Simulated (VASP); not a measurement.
Set up this calculation in VASP 6.6.1, as the native input.

| Item | Value |
| --- | --- |
| Task | relaxation of cell and atoms |
| Functional | r2SCAN |
| Potentials or basis | VASP PAW PBE potentials, release 64 (Ca_sv, B) |
| Cutoff | 550 eV |
| k mesh | 6 × 6 × 5 |
| Occupations | methfessel-paxton, width 0.1 eV |
| Spin | no spin polarisation |
| Dipole correction | no |
| Further INCAR settings | ALGO = Normal; EDIFF = 1e-07; IBRION = 2; EDIFFG = -0.01; NSW = 60; ISIF = 3 |

Crystal: CaB2.

```
Ca B
1.0
     3.61000    0.00000    0.00000
    -1.80500    3.12635    0.00000
     0.00000    0.00000    3.97100
Ca B
1 2
Direct
  0.00000 0.00000 0.00000
  0.33333 0.66667 0.50000
  0.66667 0.33333 0.50000
```

These files were run (other wordings do the same):

POSCAR

```
CaB2
1.0
    3.6100000000      0.0000000000      0.0000000000
   -1.8050000000      3.1263517077      0.0000000000
    0.0000000000      0.0000000000      3.9710000000
Ca B
1 2
Direct
    0.0000000000      0.0000000000      0.0000000000
    0.3333333333      0.6666666667      0.5000000000
    0.6666666667      0.3333333333      0.5000000000
```

INCAR.step1

```
  ALGO = Normal
  EDIFF = 1E-5
  EDIFFG = -0.005
  ENCUT = 550
  GGA = PE
  GGA_COMPAT = False
  IBRION = 2
  ISIF = 3
  ISMEAR = 1
  LASPH = True
  LCHARG = False
  LREAL = False
  LWAVE = True
  NELM = 120
  NELMIN = 4
  NSW = 100
  PREC = Accurate
  SIGMA = 0.1
```

INCAR.step2

```
  ALGO = Normal
  EDIFF = 1E-7
  EDIFFG = -0.01
  ENCUT = 550
  GGA_COMPAT = False
  IBRION = 2
  ISIF = 3
  ISMEAR = 1
  ISTART = 1
  LASPH = True
  LCHARG = False
  LMIXTAU = True
  LREAL = False
  LWAVE = False
  METAGGA = R2SCAN
  NELM = 120
  NELMIN = 4
  NSW = 60
  PREC = Accurate
  SIGMA = 0.1
```

KPOINTS

```
k-points
0
Gamma
  6 6 5
```

Potentials or basis: VASP PAW PBE potentials, release 64 (Ca_sv, B).

The run is started by

```console
$ cat potpaw_PBE.64/Ca_sv/POTCAR potpaw_PBE.64/B/POTCAR > POTCAR
$ cp INCAR.step1 INCAR
$ mpirun -np 1 vasp_std > vasp.out
$ cp INCAR.step2 INCAR
$ mpirun -np 1 vasp_std > vasp.out
```

Results of the run:

```json
{"Relaxed volume": "12.24 Å³/atom", "Relaxed cell": "a = 3.228 Å, b = 3.228 Å, c = 4.068 Å, α = 90.00°, β = 90.00°, γ = 120.00°", "Space group after relaxing (to 0.1 Å)": "P6/mmm (No. 191)", "Energy gained by relaxing": "281.7 meV/atom", "Ionic steps": "7", "Pressure after relaxing": "0.1 GPa", "Band gap on the k mesh": "zero (bands 8 and 9 overlap by 1.58 eV)"}
```

Caveat: the volume moved by over 15 % at a fixed basis, so the end points are rough; the PAW data sets were made with another functional, which shifts forces and pressure a little.

Wall time 6.2 min on 1 thread of Intel Xeon 8481C, with other jobs on the host, peak memory 0.19 GiB.
